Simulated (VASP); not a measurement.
CO2:

```
CELL_PARAMETERS angstrom
4.19256 0.00000 0.00000
0.00000 4.19256 0.00000
0.00000 0.00000 4.60512
ATOMIC_POSITIONS crystal
C 0.50000 0.50000 0.50000
C 0.00000 0.00000 0.00000
O 0.30427 0.69573 0.50000
O 0.69573 0.30427 0.50000
O 0.19573 0.19573 0.00000
O 0.80427 0.80427 0.00000
```

Base run:

```yaml
Program: VASP 6.6.1
Functional: PBE0
Potentials_or_basis: VASP PAW PBE potentials, release 64 (C, O)
Cutoff: 520 eV
k_mesh: 4 × 4 × 4
Occupations: gaussian, width 0.01 eV
Spin: no spin polarisation
```

Its results: band gap on the k mesh 9.19 eV (least direct gap 9.72 eV); pressure 1.9 GPa; largest force 0.055 eV/Å.

The run is repeated on the same cell with these changes: functional from PBE0 to HF; share of exact exchange from 0.25 to 1. What comes out?

Band gap on the k mesh 16.84 eV (least direct gap 17.48 eV); pressure -4.6 GPa; largest force 2.365 eV/Å.

Caveats: the PAW data sets were made with another functional, which shifts forces and pressure a little; this functional lacks dispersion, which holds the molecules together, so the pressure and a relaxed volume are unreliable (at least some runs); the stress differs along the axes, from -8 to 3 GPa (at least some runs).

A k mesh can miss the band edges.

Wall times with 6 atoms in the input: PBE0 single point, 38 min on one MPI rank of Intel Xeon Platinum 8259CL (Skylake/Cascade Lake); HF single point, 2 h on one MPI rank of virtual AMD Turin. Launch command: `mpirun -np 1 vasp_std > vasp.out`. This isn't a like-for-like benchmark. The hosts were shared, so the times are rough.
